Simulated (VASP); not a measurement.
The system is Mg3Cl (L12 type).

```
Cl Mg
1.0
     4.33966    0.00000    0.00000
     0.00000    4.33966    0.00000
     0.00000    0.00000    4.33966
Cl Mg
1 3
Direct
  0.00000 0.00000 0.00000
  0.00000 0.50000 0.50000
  0.50000 0.00000 0.50000
  0.50000 0.50000 0.00000
```

```yaml
Program: VASP 6.6.1
Task: relaxation of cell and atoms
Functional: PBEsol
Potentials_or_basis: VASP PAW PBE potentials, release 64 (Cl, Mg)
Cutoff: 600 eV
k_mesh: 8 × 8 × 8
Occupations: fermi-dirac, width 0.05 eV
Spin: no spin polarisation
```

At the start: pressure 6.6 GPa; volume 20.43 Å³/atom.

Question: How do energy, volume and symmetry change on relaxing?

Answer: Over 4 steps the energy falls by 68.4 meV/atom and the volume is 24.25 Å³/atom (+18.7 %); space group Pm-3m (No. 221, to 0.1 Å) before and after.

Step by step:
| step | energy change (eV) | largest force (eV/Å) | pressure (GPa) | volume (Å³) |
| --- | --- | --- | --- | --- |
| 1 | 0.0000 | 0.0000 | 6.61 | 81.73 |
| 2 | -0.2509 | 0.0000 | 1.58 | 92.11 |
| 3 | -0.2727 | 0.0000 | -0.30 | 98.00 |
| 4 | -0.2737 | 0.0000 | -0.02 | 97.01 |

Final structure:
```
CELL_PARAMETERS angstrom
4.59479 0.00000 0.00000
0.00000 4.59479 0.00000
0.00000 0.00000 4.59479
ATOMIC_POSITIONS crystal
Cl 0.00000 0.00000 0.00000
Mg 0.00000 0.50000 0.50000
Mg 0.50000 0.00000 0.50000
Mg 0.50000 0.50000 0.00000
```

Caveat: the volume moved by over 15 % at a fixed basis, so the end points are rough; the PAW data sets were made with another functional, which shifts forces and pressure a little.

The PBEsol cell relaxation behind this (4 atoms in its input) needed 86 s (wall time) on one MPI rank of Intel Xeon 8481C. The command was `mpirun -np 1 vasp_std > vasp.out`. The host was shared with other jobs.
